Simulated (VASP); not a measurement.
# Sn2F (P6/mmm) in VASP: further runs

Runs on Sn2F. Level: PBE. Tasks: single point, relaxation of cell and atoms.

Program: VASP 6.6.1. These are calculated values, not measurements. Logs are shortened: lines on timing, memory, paths and dates and some standing lists are left out, and cuts for length are marked.

## (1) The cell of the first run

Symmetry: P6/mmm, No. 191, hexagonal system. The conventional cell has a = 4.933 Å, b = 4.933 Å, c = 3.150 Å, α = 90.00°, β = 90.00°, γ = 120.00°. Within 3.8 Å of Sn (site symmetry -6m2) lie 5 Sn at 2.85 to 3.15 Å and 6 F at 3.25 Å. Within 4.1 Å of F (site symmetry 6/mmm) lie 2 F at 3.15 Å and 12 Sn at 3.25 Å.

The cell was generated, and may not be a known phase.

## (2) Single point, PBE

INCAR

```
SYSTEM = Sn2F
  PREC = Accurate
  ENCUT = 520
  EDIFF = 1E-6
  ISMEAR = 0
  SIGMA = 0.1
  LREAL = .False.
  LASPH = .True.
  NELM = 60
  ALGO = Normal
  ISIF = 2
  LWAVE = .False.
  LCHARG = .False.
  GGA = PE
  NBANDS = 24
```

KPOINTS

```
Automatic mesh
0
Gamma
  12 12 14
  0 0 0
```

POSCAR

```
Sn2F
1.0
    4.9331825043      0.0000000000      0.0000000000
   -2.4665912521      4.2722613702      0.0000000000
    0.0000000000      0.0000000000      3.1500256564
Sn F
2 1
Direct
    0.6666666667      0.3333333333      0.5000000000
    0.3333333333      0.6666666667      0.5000000000
    0.0000000000      0.0000000000      0.0000000000
```

Potentials or basis: VASP PAW PBE potentials, release 64 (Sn_d, F).

The run is started by

```bash
> cat potpaw_PBE.64/Sn_d/POTCAR potpaw_PBE.64/F/POTCAR > POTCAR
> mpirun -np 1 vasp_std > vasp.out
```

OUTCAR:

```text
SYSTEM = Sn2F
   PREC = Accurate
   ENCUT = 520
   EDIFF = 1E-6
   ISMEAR = 0
   LREAL = .False.
   LASPH = .True.
   NELM = 60
   ISIF = 2
   GGA = PE

 ion  position               nearest neighbor table
   1  0.667  0.333  0.500-   2 2.85   2 2.85   2 2.85
   2  0.333  0.667  0.500-   1 2.85   1 2.85   1 2.85
   3  0.000  0.000  0.000-

  LATTYP: Found a hexagonal cell.
 ALAT       =     4.9331825043
 C/A-ratio  =     0.6385382365

  Lattice vectors:

 A1 = (   4.9331825043,   0.0000000000,   0.0000000000)
 A2 = (  -2.4665912521,   4.2722613702,   0.0000000000)
 A3 = (   0.0000000000,   0.0000000000,   3.1500256564)

Analysis of symmetry for initial positions (statically):
=====================================================================
 Subroutine PRICEL returns:
 Original cell was already a primitive cell.

 Routine SETGRP: Setting up the symmetry group for a
 hexagonal supercell.

 Subroutine GETGRP returns: Found 24 space group operations
 (whereof 24 operations were pure point group operations)
 out of a pool of 24 trial point group operations.

The static configuration has the point symmetry D_6h.

Analysis of symmetry for dynamics (positions and initial velocities):
=====================================================================
 Subroutine PRICEL returns:
 Original cell was already a primitive cell.

 Routine SETGRP: Setting up the symmetry group for a
 hexagonal supercell.

 Subroutine GETGRP returns: Found 24 space group operations
 (whereof 24 operations were pure point group operations)
 out of a pool of 24 trial point group operations.

The dynamic configuration has the point symmetry D_6h.

 Subroutine INISYM returns: Found 24 space group operations
 (whereof 24 operations are pure point group operations),
 and found     1 'primitive' translations

----------------------------------------------------------------------------------------

                                     Primitive cell

  volume of cell :      66.3895

  direct lattice vectors                    reciprocal lattice vectors
     4.933182504  0.000000000  0.000000000     0.202708900  0.117034038  0.000000000
    -2.466591252  4.272261370  0.000000000     0.000000000  0.234068076  0.000000000
     0.000000000  0.000000000  3.150025656     0.000000000  0.000000000  0.317457732

  length of vectors
     4.933182504  4.933182504  3.150025656     0.234068076  0.234068076  0.317457732

  position of ions in fractional coordinates (direct lattice)
     0.666666667  0.333333333  0.500000000
     0.333333333  0.666666667  0.500000000
     0.000000000  0.000000000  0.000000000

  ion indices of the primitive-cell ions
   primitive index   ion index
                 1           1
                 2           2
                 3           3

----------------------------------------------------------------------------------------

 KPOINTS: Automatic mesh

Automatic generation of k-mesh.
 Grid dimensions read from file:
 generate k-points for:   12   12   14

 Generating k-lattice:

  Cartesian coordinates                     Fractional coordinates (reciprocal lattice)
     0.016892408  0.009752837  0.000000000     0.083333333 -0.000000000  0.000000000
     0.000000000  0.019505673  0.000000000     0.000000000  0.083333333  0.000000000
     0.000000000  0.000000000  0.022675552     0.000000000  0.000000000  0.071428571

  Length of vectors
     0.019505673  0.019505673  0.022675552

  Shift w.r.t. Gamma in fractional coordinates (k-lattice)
     0.000000000  0.000000000  0.000000000

 Subroutine IBZKPT returns following result:
 ===========================================

 Found    152 irreducible k-points:

 Following reciprocal coordinates:
            Coordinates               Weight
  0.000000  0.000000  0.000000      1.000000
  0.083333  0.000000  0.000000      6.000000
  0.166667  0.000000  0.000000      6.000000
  0.250000  0.000000  0.000000      6.000000
  0.333333  0.000000  0.000000      6.000000
  0.416667  0.000000  0.000000      6.000000
[... 16 lines left out ...]
  0.250000  0.000000  0.071429     12.000000
  0.333333  0.000000  0.071429     12.000000
 [... further k-points ...]
   k-points           NKPTS =    152   k-points in BZ     NKDIM =    152   number of bands    NBANDS=     24
   number of dos      NEDOS =    301   number of ions     NIONS =      3
   total plane-waves  NPLWV =  38400
   dimension x,y,z NGX =    40 NGY =   40 NGZ =   24
   dimension x,y,z NGXF=    80 NGYF=   80 NGZF=   48
   ions per type =               2   1
   NGX,Y,Z   is equivalent  to a cutoff of  13.48, 13.48, 12.67 a.u.
   NGXF,Y,Z  is equivalent  to a cutoff of  26.96, 26.96, 25.33 a.u.
 SYSTEM =  Sn2F
   PREC   = accura    normal or accurate (medium, high low for compatibility)
   ISTART =      0    job   : 0-new  1-cont  2-samecut
   ICHARG =      2    charge: 1-file 2-atom 10-const
   ISPIN  =      1    spin polarized calculation?
   LNONCOLLINEAR =      F non collinear calculations
   LSORBIT =      F    spin-orbit coupling
   LASPH  =      T    aspherical Exc in radial PAW
   ENCUT  =  520.0 eV  38.22 Ry    6.18 a.u.   9.17  9.17  5.86*2*pi/ulx,y,z
   NELM   =     60;   NELMIN=  2; NELMDL= -5     # of ELM steps
   EDIFF  = 0.1E-05   stopping-criterion for ELM
   LREAL  =      F    real-space projection
   EDIFFG = 0.1E-04   stopping-criterion for IOM
   NSW    =      0    number of steps for IOM
   IBRION =     -1    ionic relax: 0-MD 1-quasi-New 2-CG
   NFREE  =      0    steps in history (QN), initial steepest desc. (CG)
   ISIF   =      2    stress and relaxation
   ISYM   =      2    0-nonsym 1-usesym 2-fastsym
   POTIM  = 0.5000    time-step for ionic-motion
   TEBEG  =    0.0;   TEEND  =   0.0 temperature during run
   PSTRESS=    0.0 pullay stress
   NELECT =      35.0000    total number of electrons
   NUPDOWN=      -1.0000    fix difference up-down
   EMIN   =  10.00;   EMAX   =-10.00  energy-range for DOS
   EFERMI =   0.00;   METHOD = LEGACY
   ISMEAR =     0;   SIGMA  =   0.10  broadening in eV -4-tet -1-fermi 0-gaus
   EFERMI_NEDOS =   21; number of points for ismear=-14 and -15
   IALGO  =     38    algorithm
   IMIX   =      4    mixing-type and parameters
     AMIX     =   0.40;   BMIX     =  1.00
     AMIX_MAG =   1.60;   BMIX_MAG =  1.00
  volume/ion in A,a.u.               =      22.13       149.34
  Fermi-wavevector in a.u.,A,eV,Ry     =   1.322507  2.499175 23.796909  1.749023
  Thomas-Fermi vector in A             =   2.452183
   LORBIT       =      0    0 simple, 1 ext, 2 COOP (PROOUT), +10 PAW based schemes
   GGA     = PE    functional components
   LHFCALC =     F    Hartree Fock is set to
   AEXX    =    0.0000 exact exchange contribution
   IVDW    =     0    specifies the selected vdW correction
   LEPSILON=     F    determine dielectric tensor
   LRPA    =     F    only Hartree local field effects (RPA)
 non-spin polarized calculation
 Gauss-broadening in eV      SIGMA  =   0.10
  energy-cutoff  :      520.00
  volume of cell :       66.39
 maximum number of plane-waves:      1805
 NGX is ok and might be reduce to    40

 number of electron      34.9999994 magnetization

 Free energy of the ion-electron system (eV)
  ---------------------------------------------------
  ext. energy  EPLUGINS =         0.00000000
  ---------------------------------------------------
  free energy    TOTEN  =       -11.34048279 eV

  energy without entropy =      -11.33200471  energy(sigma->0) =      -11.33624375

 E-fermi :   5.5642     XC(G=0):  -9.9999

 val. band max:        5.5623997241   @ k =   0.3333   0.3333   0.3571
 cond. band min:       5.5748747101   @ k =   0.2500   0.0000   0.5000
 fundamental gap:      0.0124749860
 Fermi energy:         5.5641663410

 k-point     1 :       0.0000    0.0000    0.0000
  band No.  band energies     occupation
      1     -15.9165      2.00000
      2     -15.6953      2.00000
      3     -15.6953      2.00000
      4     -15.6800      2.00000
      5     -15.6347      2.00000
      6     -15.6347      2.00000
[... 16 lines left out ...]
     23      16.0494      0.00000
     24      16.1227      0.00000

 k-point     2 :       0.0833    0.0000    0.0000
  band No.  band energies     occupation
      1     -15.9149      2.00000
      2     -15.7217      2.00000
      3     -15.7057      2.00000
      4     -15.6609      2.00000
      5     -15.6354      2.00000
      6     -15.6330      2.00000
[... 16 lines left out ...]
     23      15.9428      0.00000
     24      16.1682      0.00000

 k-point     3 :       0.1667    0.0000    0.0000
  band No.  band energies     occupation
      1     -15.9104      2.00000
      2     -15.7573      2.00000
      3     -15.7297      2.00000
      4     -15.6461      2.00000
      5     -15.6375      2.00000
      6     -15.6281      2.00000
[... 16 lines left out ...]
     23      15.4820      0.00000
     24      16.5087      0.00000

 k-point     4 :       0.2500    0.0000    0.0000
  band No.  band energies     occupation
      1     -15.9032      2.00000
      2     -15.7924      2.00000
      3     -15.7562      2.00000
      4     -15.6407      2.00000
      5     -15.6401      2.00000
      6     -15.6208      2.00000
[... 16 lines left out ...]
     23      14.8891      0.00000
     24      16.8735      0.00000

 k-point     5 :       0.3333    0.0000    0.0000
  band No.  band energies     occupation
      1     -15.8940      2.00000
      2     -15.8236      2.00000
      3     -15.7784      2.00000
      4     -15.6427      2.00000
      5     -15.6409      2.00000
      6     -15.6121      2.00000
[... 16 lines left out ...]
     23      15.3059      0.00000
     24      16.3516      0.00000

 k-point     6 :       0.4167    0.0000    0.0000
  band No.  band energies     occupation
      1     -15.8827      2.00000
      2     -15.8490      2.00000
      3     -15.7928      2.00000
      4     -15.6446      2.00000
      5     -15.6428      2.00000
      6     -15.6044      2.00000
[... 16 lines left out ...]
     23      15.1707      0.00000
     24      15.8718      0.00000
[... 379 lines left out ...]
 k-point    21 :       0.0833    0.0000    0.0714
  band No.  band energies     occupation
      1     -15.9031      2.00000
      2     -15.7171      2.00000
      3     -15.7053      2.00000
      4     -15.6517      2.00000
      5     -15.6404      2.00000
      6     -15.6377      2.00000
[... 16 lines left out ...]
     23      15.1432      0.00000
     24      16.7769      0.00000

 k-point    22 :       0.1667    0.0000    0.0714
  band No.  band energies     occupation
      1     -15.8988      2.00000
      2     -15.7518      2.00000
      3     -15.7292      2.00000
      4     -15.6425      2.00000
      5     -15.6383      2.00000
      6     -15.6324      2.00000
[... 16 lines left out ...]
     23      15.0582      0.00000
     24      16.9940      0.00000

 k-point    23 :       0.2500    0.0000    0.0714
  band No.  band energies     occupation
      1     -15.8921      2.00000
      2     -15.7864      2.00000
      3     -15.7556      2.00000
      4     -15.6453      2.00000
      5     -15.6328      2.00000
      6     -15.6256      2.00000
[... 16 lines left out ...]
     23      15.6307      0.00000
     24      17.1785      0.00000

 k-point    24 :       0.3333    0.0000    0.0714
  band No.  band energies     occupation
      1     -15.8835      2.00000
      2     -15.8170      2.00000
      3     -15.7778      2.00000
      4     -15.6479      2.00000
      5     -15.6328      2.00000
      6     -15.6175      2.00000
[... 16 lines left out ...]
     23      16.1985      0.00000
     24      16.4617      0.00000

 [... further k-points ...]

------------------------ aborting loop because EDIFF is reached ----------------------------------------

  FORCE on cell =-STRESS in cart. coord.  units (eV):
  Direction    XX          YY          ZZ          XY          YZ          ZX
  --------------------------------------------------------------------------------------
  -------------------------------------------------------------------------------------
  Total       -0.0561910     -0.0561910     -0.0762470     -0.0000000      0.0000000      0.0000000
  in kB       -1.3560577     -1.3560577     -1.8400701     -0.0000000      0.0000000      0.0000000
  external PRESSURE =      -1.5173952 kB  Pullay stress =       0.0000000 kB

 VOLUME and BASIS-vectors are now :
 -----------------------------------------------------------------------------
  energy-cutoff  :      520.00
  volume of cell :       66.39
      direct lattice vectors                 reciprocal lattice vectors
     4.933182504  0.000000000  0.000000000     0.202708900  0.117034038  0.000000000
    -2.466591252  4.272261370  0.000000000     0.000000000  0.234068076  0.000000000
     0.000000000  0.000000000  3.150025656     0.000000000  0.000000000  0.317457732

 POSITION                                       TOTAL-FORCE (eV/Angst)
 -----------------------------------------------------------------------------------
      2.46659      1.42409      1.57501         0.000000      0.000000     -0.000000
     -0.00000      2.84817      1.57501        -0.000000     -0.000000      0.000000
      0.00000      0.00000      0.00000        -0.000000      0.000000      0.000000
 -----------------------------------------------------------------------------------
    total drift:                               -0.000000      0.000000      0.000000

  FREE ENERGIE OF THE ION-ELECTRON SYSTEM (eV)
  ---------------------------------------------------
  free  energy   TOTEN  =       -11.3404827904 eV

  energy  without entropy=      -11.3320047101  energy(sigma->0) =      -11.33624375
```

It took 2 min on 1 thread of Intel Xeon Platinum 8559C (Emerald Rapids), shared host; peak memory 0.33 GiB.

Results:

| Quantity | Value |
| --- | --- |
| Free energy | -11.3405 eV |
| Pressure | -0.2 GPa |
| Band gap on the k mesh | zero (an odd number of electrons rules out a gap without spin polarisation) |

Levels at points of the mesh, in eV from the Fermi level:
```
           k point  band 13  band 14  band 15  band 16  band 17  band 18  band 19  band 20  band 21  band 22
(0.00, 0.00, 0.00)    -3.60    -2.72    -2.72    -1.61    -1.52    -1.52     4.13     4.13     5.45     8.34
(0.50, 0.00, 0.00)    -7.16    -3.72    -1.84    -1.57    -0.56     0.58     5.75     6.14     6.43     8.02
(0.00, 0.00, 0.50)    -3.58    -2.24    -2.24    -2.16    -0.28     0.52     0.52     0.95     4.85     4.85
(0.50, 0.00, 0.50)    -4.88    -3.65    -2.33    -2.29    -1.24    -0.74    -0.42     3.58     6.40     7.40
```

Caveat: spin-orbit coupling is left out, which moves the levels of the heavy elements.

[end of part 1 of 2]

The gap in the log of VASP goes by the Fermi energy; the results here count the filled bands.